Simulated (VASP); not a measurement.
# Tl2Te (Fm-3m) in VASP: further runs

The runs below take Tl2Te through single point, with LDA.

Program: VASP 6.6.1. These are calculated values, not measurements. Logs are shortened: lines on timing, memory, paths and dates and some standing lists are left out, and cuts for length are marked.

### Step 1. The cell of the first run

Symmetry: Fm-3m, No. 225, cubic system. Conventional cell: a = 8.058 Å, b = 8.058 Å, c = 8.058 Å, α = 90.00°, β = 90.00°, γ = 90.00°. Te (site symmetry m-3m) has 8 Tl at 3.49 Å within 4.6 Å. Within 4.6 Å of Tl (site symmetry -43m) lie 4 Te at 3.49 Å and 6 Tl at 4.03 Å.

### Step 2. Single point, LDA

Input file INCAR:

```
SYSTEM = Tl2Te
ALGO = Normal
EDIFF = 1E-6
ENCUT = 500
GGA_COMPAT = .FALSE.
ISIF = 2
ISMEAR = 0
LASPH = .TRUE.
LCHARG = .TRUE.
LELF = .TRUE.
LREAL = .FALSE.
LVHAR = .TRUE.
LWAVE = .FALSE.
NBANDS = 23
NELM = 120
PREC = Accurate
SIGMA = 0.05
```

Input file KPOINTS:

```
k-points
0
G
  4 4 4
  0 0 0
```

Input file POSCAR:

```
Tl2Te
1.0
    0.0000000000      4.0288898095      4.0288898095
    4.0288898095      0.0000000000      4.0288898095
    4.0288898095      4.0288898095      0.0000000000
Te Tl
1 2
Direct
    0.0000000000      0.0000000000      0.0000000000
    0.2500000000      0.2500000000      0.2500000000
    0.7500000000      0.7500000000      0.7500000000
```

Potentials or basis: VASP PAW LDA potentials, release 64 (Te, Tl_d).

The run is started by

```sh
$ cat potpaw_LDA.64/Te/POTCAR potpaw_LDA.64/Tl_d/POTCAR > POTCAR
$ mpirun -np 1 vasp_std > vasp.out
```

OUTCAR:

```text
SYSTEM = Tl2Te
   EDIFF = 1E-6
   ENCUT = 500
   ISIF = 2
   ISMEAR = 0
   LASPH = .TRUE.
   LREAL = .FALSE.
   NELM = 120
   PREC = Accurate

 ion  position               nearest neighbor table
   1  0.000  0.000  0.000-   3 3.49   3 3.49   3 3.49   2 3.49   2 3.49   2 3.49   3 3.49   2 3.49

   2  0.250  0.250  0.250-   1 3.49   1 3.49   1 3.49   1 3.49   3 4.03   3 4.03   3 4.03   3 4.03
                             3 4.03   3 4.03
   3  0.750  0.750  0.750-   1 3.49   1 3.49   1 3.49   1 3.49   2 4.03   2 4.03   2 4.03   2 4.03
                             2 4.03   2 4.03

  LATTYP: Found a face centered cubic cell.
 ALAT       =     8.0577796190

  Lattice vectors:

 A1 = (   0.0000000000,   4.0288898095,   4.0288898095)
 A2 = (   4.0288898095,   0.0000000000,   4.0288898095)
 A3 = (   4.0288898095,   4.0288898095,   0.0000000000)

Analysis of symmetry for initial positions (statically):
=====================================================================
 Subroutine PRICEL returns:
 Original cell was already a primitive cell.

 Routine SETGRP: Setting up the symmetry group for a
 face centered cubic supercell.

 Subroutine GETGRP returns: Found 48 space group operations
 (whereof 48 operations were pure point group operations)
 out of a pool of 48 trial point group operations.

The static configuration has the point symmetry O_h .

Analysis of symmetry for dynamics (positions and initial velocities):
=====================================================================
 Subroutine PRICEL returns:
 Original cell was already a primitive cell.

 Routine SETGRP: Setting up the symmetry group for a
 face centered cubic supercell.

 Subroutine GETGRP returns: Found 48 space group operations
 (whereof 48 operations were pure point group operations)
 out of a pool of 48 trial point group operations.

The dynamic configuration has the point symmetry O_h .

 Subroutine INISYM returns: Found 48 space group operations
 (whereof 48 operations are pure point group operations),
 and found     1 'primitive' translations

----------------------------------------------------------------------------------------

                                     Primitive cell

  volume of cell :     130.7935

  direct lattice vectors                    reciprocal lattice vectors
     0.000000000  4.028889809  4.028889809    -0.124103667  0.124103667  0.124103667
     4.028889809  0.000000000  4.028889809     0.124103667 -0.124103667  0.124103667
     4.028889809  4.028889809  0.000000000     0.124103667  0.124103667 -0.124103667

  length of vectors
     5.697710610  5.697710610  5.697710610     0.214953857  0.214953857  0.214953857

  position of ions in fractional coordinates (direct lattice)
     0.000000000  0.000000000  0.000000000
     0.250000000  0.250000000  0.250000000
     0.750000000  0.750000000  0.750000000

  ion indices of the primitive-cell ions
   primitive index   ion index
                 1           1
                 2           2
                 3           3

----------------------------------------------------------------------------------------

 KPOINTS: k-points

Automatic generation of k-mesh.
 Grid dimensions read from file:
 generate k-points for:    4    4    4

 Generating k-lattice:

  Cartesian coordinates                     Fractional coordinates (reciprocal lattice)
    -0.031025917  0.031025917  0.031025917     0.250000000  0.000000000  0.000000000
     0.031025917 -0.031025917  0.031025917     0.000000000  0.250000000  0.000000000
     0.031025917  0.031025917 -0.031025917     0.000000000  0.000000000  0.250000000

  Length of vectors
     0.053738464  0.053738464  0.053738464

  Shift w.r.t. Gamma in fractional coordinates (k-lattice)
     0.000000000  0.000000000  0.000000000

 Subroutine IBZKPT returns following result:
 ===========================================

 Found      8 irreducible k-points:

 Following reciprocal coordinates:
            Coordinates               Weight
  0.000000  0.000000  0.000000      1.000000
  0.250000  0.000000  0.000000      8.000000
  0.500000  0.000000  0.000000      4.000000
  0.250000  0.250000  0.000000      6.000000
  0.500000  0.250000  0.000000     24.000000
 -0.250000  0.250000  0.000000     12.000000
  0.500000  0.500000  0.000000      3.000000
 -0.250000  0.500000  0.250000      6.000000
   k-points           NKPTS =      8   k-points in BZ     NKDIM =      8   number of bands    NBANDS=     23
   number of dos      NEDOS =    301   number of ions     NIONS =      3
   total plane-waves  NPLWV =  74088
   dimension x,y,z NGX =    42 NGY =   42 NGZ =   42
   dimension x,y,z NGXF=    84 NGYF=   84 NGZF=   84
   ions per type =               1   2
   NGX,Y,Z   is equivalent  to a cutoff of  12.25, 12.25, 12.25 a.u.
   NGXF,Y,Z  is equivalent  to a cutoff of  24.51, 24.51, 24.51 a.u.
 SYSTEM =  Tl2Te
   PREC   = accura    normal or accurate (medium, high low for compatibility)
   ISTART =      0    job   : 0-new  1-cont  2-samecut
   ICHARG =      2    charge: 1-file 2-atom 10-const
   ISPIN  =      1    spin polarized calculation?
   LNONCOLLINEAR =      F non collinear calculations
   LSORBIT =      F    spin-orbit coupling
   LASPH  =      T    aspherical Exc in radial PAW
   ENCUT  =  500.0 eV  36.75 Ry    6.06 a.u.  10.39 10.39 10.39*2*pi/ulx,y,z
   NELM   =    120;   NELMIN=  2; NELMDL= -5     # of ELM steps
   EDIFF  = 0.1E-05   stopping-criterion for ELM
   LREAL  =      F    real-space projection
[... 7 lines left out ...]
   TEBEG  =    0.0;   TEEND  =   0.0 temperature during run
   PSTRESS=    0.0 pullay stress
   NELECT =      32.0000    total number of electrons
   NUPDOWN=      -1.0000    fix difference up-down
   EMIN   =  10.00;   EMAX   =-10.00  energy-range for DOS
   EFERMI =   0.00;   METHOD = LEGACY
   ISMEAR =     0;   SIGMA  =   0.05  broadening in eV -4-tet -1-fermi 0-gaus
   EFERMI_NEDOS =   21; number of points for ismear=-14 and -15
   IALGO  =     38    algorithm
   IMIX   =      4    mixing-type and parameters
     AMIX     =   0.40;   BMIX     =  1.00
     AMIX_MAG =   1.60;   BMIX_MAG =  1.00
  volume/ion in A,a.u.               =      43.60       294.21
  Fermi-wavevector in a.u.,A,eV,Ry     =   1.023912  1.934914 14.264300  1.048396
  Thomas-Fermi vector in A             =   2.157671
   LORBIT       =      0    0 simple, 1 ext, 2 COOP (PROOUT), +10 PAW based schemes
   GGA     = CA    functional components
   LHFCALC =     F    Hartree Fock is set to
   AEXX    =    0.0000 exact exchange contribution
   IVDW    =     0    specifies the selected vdW correction
   LEPSILON=     F    determine dielectric tensor
   LRPA    =     F    only Hartree local field effects (RPA)
 non-spin polarized calculation
 Gauss-broadening in eV      SIGMA  =   0.05
  energy-cutoff  :      500.00
  volume of cell :      130.79
 maximum number of plane-waves:      3341
 NGX is ok and might be reduce to    42

 number of electron      31.9999989 magnetization

 Free energy of the ion-electron system (eV)
  ---------------------------------------------------
  ext. energy  EPLUGINS =         0.00000000
  ---------------------------------------------------
  free energy    TOTEN  =        -9.75162915 eV

  energy without entropy =       -9.75162915  energy(sigma->0) =       -9.75162915

 E-fermi :   3.0386     XC(G=0):  -8.2796

 val. band max:        2.8194617839   @ k =   0.5000   0.5000   0.0000
 cond. band min:       3.3086817554   @ k =   0.5000   0.5000   0.0000
 fundamental gap:      0.4892199715
 Fermi energy:         3.0385541233

 k-point     1 :       0.0000    0.0000    0.0000
  band No.  band energies     occupation
      1      -8.4010      2.00000
      2      -8.4010      2.00000
      3      -8.3595      2.00000
      4      -8.3595      2.00000
      5      -8.3595      2.00000
      6      -8.2465      2.00000
[... 15 lines left out ...]
     22       7.1272      0.00000
     23       8.6143      0.00000

 k-point     2 :       0.2500    0.0000    0.0000
  band No.  band energies     occupation
      1      -8.4304      2.00000
      2      -8.3712      2.00000
      3      -8.3712      2.00000
      4      -8.3403      2.00000
      5      -8.3403      2.00000
      6      -8.2662      2.00000
[... 15 lines left out ...]
     22       6.6046      0.00000
     23       9.9881      0.00000

 k-point     3 :       0.5000    0.0000    0.0000
  band No.  band energies     occupation
      1      -8.4680      2.00000
      2      -8.3099      2.00000
      3      -8.3099      2.00000
      4      -8.2948      2.00000
      5      -8.2948      2.00000
      6      -8.2907      2.00000
[... 15 lines left out ...]
     22       6.9673      0.00000
     23       9.6515      0.00000

 k-point     4 :       0.2500    0.2500    0.0000
  band No.  band energies     occupation
      1      -8.4716      2.00000
      2      -8.3966      2.00000
      3      -8.3386      2.00000
      4      -8.3244      2.00000
      5      -8.3244      2.00000
      6      -8.2714      2.00000
[... 15 lines left out ...]
     22       7.8388      0.00000
     23       9.2885      0.00000

 k-point     5 :       0.5000    0.2500    0.0000
  band No.  band energies     occupation
      1      -8.5051      2.00000
      2      -8.3648      2.00000
      3      -8.3203      2.00000
      4      -8.3077      2.00000
      5      -8.3017      2.00000
      6      -8.2914      2.00000
[... 15 lines left out ...]
     22       7.5641      0.00000
     23       9.5904      0.00000

 k-point     6 :      -0.2500    0.2500    0.0000
  band No.  band energies     occupation
      1      -8.4813      2.00000
      2      -8.3650      2.00000
      3      -8.3294      2.00000
      4      -8.3016      2.00000
      5      -8.2976      2.00000
      6      -8.2964      2.00000
[... 15 lines left out ...]
     22       8.4063      0.00000
     23       8.9849      0.00000

 k-point     7 :       0.5000    0.5000    0.0000
  band No.  band energies     occupation
      1      -8.5388      2.00000
      2      -8.3922      2.00000
      3      -8.3324      2.00000
      4      -8.2982      2.00000
      5      -8.2982      2.00000
      6      -8.2863      2.00000
[... 15 lines left out ...]
     22       8.5878      0.00000
     23       8.6347      0.00000

 k-point     8 :      -0.2500    0.5000    0.2500
  band No.  band energies     occupation
      1      -8.5186      2.00000
      2      -8.3536      2.00000
      3      -8.3536      2.00000
      4      -8.3263      2.00000
      5      -8.2926      2.00000
      6      -8.2926      2.00000
[... 15 lines left out ...]
     22       8.1021      0.00000
     23       9.8185      0.00000

------------------------ aborting loop because EDIFF is reached ----------------------------------------

  FORCE on cell =-STRESS in cart. coord.  units (eV):
  Direction    XX          YY          ZZ          XY          YZ          ZX
  --------------------------------------------------------------------------------------
  -------------------------------------------------------------------------------------
  Total       -2.6765358     -2.6765358     -2.6765358     -0.0000000     -0.0000000      0.0000000
  in kB      -32.7866825    -32.7866825    -32.7866825     -0.0000000     -0.0000000      0.0000000
  external PRESSURE =     -32.7866825 kB  Pullay stress =       0.0000000 kB

 VOLUME and BASIS-vectors are now :
 -----------------------------------------------------------------------------
  energy-cutoff  :      500.00
  volume of cell :      130.79
      direct lattice vectors                 reciprocal lattice vectors
     0.000000000  4.028889809  4.028889809    -0.124103667  0.124103667  0.124103667
     4.028889809  0.000000000  4.028889809     0.124103667 -0.124103667  0.124103667
     4.028889809  4.028889809  0.000000000     0.124103667  0.124103667 -0.124103667

 POSITION                                       TOTAL-FORCE (eV/Angst)
 -----------------------------------------------------------------------------------
      0.00000      0.00000      0.00000        -0.000000     -0.000000      0.000000
      2.01444      2.01444      2.01444        -0.000000      0.000000      0.000000
      6.04333      6.04333      6.04333         0.000000      0.000000     -0.000000
 -----------------------------------------------------------------------------------
    total drift:                               -0.000000     -0.000000     -0.000000

  FREE ENERGIE OF THE ION-ELECTRON SYSTEM (eV)
  ---------------------------------------------------
  free  energy   TOTEN  =        -9.7516291507 eV

  energy  without entropy=       -9.7516291507  energy(sigma->0) =       -9.75162915
```

It took 23 s on 1 thread of Intel Xeon (Emerald Rapids), shared host; peak memory 0.21 GiB.

What came out:

```yaml
Free_energy: -9.7516 eV
Pressure: -3.3 GPa
Band_gap_on_the_k_mesh: 0.49 eV
```

Levels at points of the mesh, in eV from the valence-band top:
```tsv
k point	band 12	band 13	band 14	band 15	band 16	band 17	band 18	band 19	band 20	band 21
(0.00, 0.00, 0.00)	-5.49	-4.12	-1.37	-1.37	-1.37	0.89	0.89	0.89	4.31	4.31
(0.50, 0.00, 0.00)	-6.14	-5.20	-1.81	-1.81	-0.42	1.57	1.57	3.05	3.15	4.15
(0.50, 0.50, 0.00)	-6.34	-5.03	-2.49	-2.49	0.00	0.49	3.48	3.48	4.44	4.44
```

Caveat: the cell stands under tension; spin-orbit coupling is left out, which moves the levels of the heavy elements. A k mesh can miss the band edges.

[end of part 1 of 2]
